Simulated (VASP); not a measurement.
The system is Al3Ge2As3 (an interface model).

```xyz
8
Lattice="2.8370 -2.8370 0.0000 0.0000 0.0000 5.6741 -5.6748 -5.6748 0.0000" Properties=species:S:1:pos:R:3 pbc="T T T"
Ge   -2.8457   -8.5003    5.6675
Ge    1.3799   -1.4425    4.2490
As   -1.4316   -7.0705    1.4164
As    1.3781   -4.2682    1.3974
As   -1.4215   -4.2381    4.2800
Al   -0.0074   -5.6327    5.6623
Al   -2.8469   -5.6576    2.8095
Al   -0.0063   -2.8455    2.8462
```

Base run:

| Property | Result |
| --- | --- |
| Program | VASP 6.6.1 |
| Functional | PBEsol |
| Potentials or basis | VASP PAW PBE potentials, release 64 (Ge_d, As, Al) |
| Cutoff | 520 eV |
| k mesh | 4 × 3 × 2 |
| Occupations | fermi-dirac, width 0.05 eV |
| Spin | no spin polarisation |

Its results: band gap on the k mesh 0.50 eV, direct; pressure 0.9 GPa; largest force 0.768 eV/Å.

The run is repeated on the same cell with these changes: k mesh from 4 × 3 × 2 to 2 × 2 × 1. What comes out?

Band gap on the k mesh 0.35 eV, indirect (least direct gap 0.45 eV); pressure 3.0 GPa; largest force 0.707 eV/Å.

Caveats: some runs use coarse meshes; the PAW data sets were made with another functional, which shifts forces and pressure a little.

A k mesh can miss the band edges.

Cost: of two timed runs behind this (PBEsol single point; inputs of 8 atoms), the shorter took 66 s of wall time and the longer 2.9 min, on one MPI rank of AMD EPYC 7R13. Launch command: `mpirun -np 1 vasp_std > vasp.out`. The hosts were shared with other jobs.
